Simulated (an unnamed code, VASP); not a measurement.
Given: the input of a run of VASP 6.6.1 on CuO.

INCAR

```
SYSTEM = CuO
ALGO     = Normal         ! electronic algorithm
EDIFF    = 1E-6           ! SCF threshold, eV
ENCUT    = 520            ! plane-wave cutoff, eV
GGA      = PE             ! functional
ISIF     = 2              ! what is computed and relaxed
ISMEAR   = -1             ! smearing method
LASPH    = .TRUE.         ! aspherical terms in the spheres
LCHARG   = .FALSE.        ! write CHGCAR
LREAL    = .FALSE.        ! projectors in reciprocal space
LWAVE    = .FALSE.        ! write WAVECAR
NBANDS   = 25             ! bands
NELM     = 80             ! most SCF steps
PREC     = Accurate       ! precision mode
SIGMA    = 0.05           ! smearing width, eV
```

File KPOINTS:

```
k-points
0
G
  10 10 5
  0 0 0
```

Contents of POSCAR:

```
CuO
1.0
    2.3601779360     -1.7247473506      0.0000000000
    2.3601779360      1.7247473506      0.0000000000
   -0.8662535568      0.0000000000      5.0929435705
Cu O
2 2
Direct
    0.4968000000      0.0032000000      0.5000000000
    0.0032000000      0.4968000000      0.0000000000
    0.4056000000      0.5714000000      0.7537000000
    0.5714000000      0.4056000000      0.2537000000
```

Potentials or basis: VASP PAW PBE potentials, release 64 (Cu, O).

Run with:

```bash
$ cat potpaw_PBE.64/Cu/POTCAR potpaw_PBE.64/O/POTCAR > POTCAR
$ mpirun -np 1 vasp_std > vasp.out
```

Q: Translate it to the unnamed code. Potentials there: unnamed-code PAW soft_1.

A: As run (the cutoff follows the program's own potentials):

File input.yaml:

```yaml
crystal:
  lattice:
    - [2.360177936, -1.7247473506, 0.0]
    - [2.360177936, 1.7247473506, 0.0]
    - [-0.8662535568, 0.0, 5.0929435705]
  atoms:
    - { symbol: Cu, position: [0.4968, 0.0032, 0.5] }
    - { symbol: Cu, position: [0.0032, 0.4968, 0.0] }
    - { symbol: O, position: [0.4056, 0.5714, 0.7537] }
    - { symbol: O, position: [0.5714, 0.4056, 0.2537] }
hamiltonian:
  xc: pbe
  pseudopotentials: { kind: paw, paw: { folder: soft_1 } }
kpoints:
  mp_grid: { grid: [10, 10, 5] }
scf:
  occupations: { method: fermi_dirac, width: 0.05 }
output:
  forces: true
  stress: true
  eigenvalues: true
```

Potentials or basis: unnamed-code PAW soft_1.

The run is started by

```bash
$ dft run input.yaml --threads 1 --pin off --max-ram 3584MiB --backend cpu --events-out ev --progress --plain --runs-dir out
```

Both were run:

|  | VASP | unnamed code | unnamed code less VASP |
| --- | --- | --- | --- |
| gap on the k mesh at the Fermi level (eV) | none | none | - |
| pressure (GPa) | 2.8 | 2.3 | -0.59 |
| traceless stress, the component that is largest in VASP (GPa) | 1.37 | 1.71 | +0.332 |
| rms of the force components (eV/Å) | 0.420 | 0.413 | -0.0073 |

Atom by atom the forces differ by 0.020 eV/Å (rms over components). A gap of «none» marks a metal or a gap that the smearing closes. VASP's potentials hold 34 valence electrons a cell and the unnamed code's 50, so a difference there can come from the potentials and not from the codes.

Time and hardware:

- unnamed code: 11 s of wall time on 1 thread of an Intel Xeon at 2.3 GHz, started by `dft run input.yaml --threads 1 --pin off --max-ram 3584MiB --backend cpu --events-out ev --progress --plain --runs-dir out`.

Each time is that of a single run on a host shared with other jobs, which can slow it. A time includes anything else that the run computed. The unnamed code was a development build. These times show the scale of the cost.
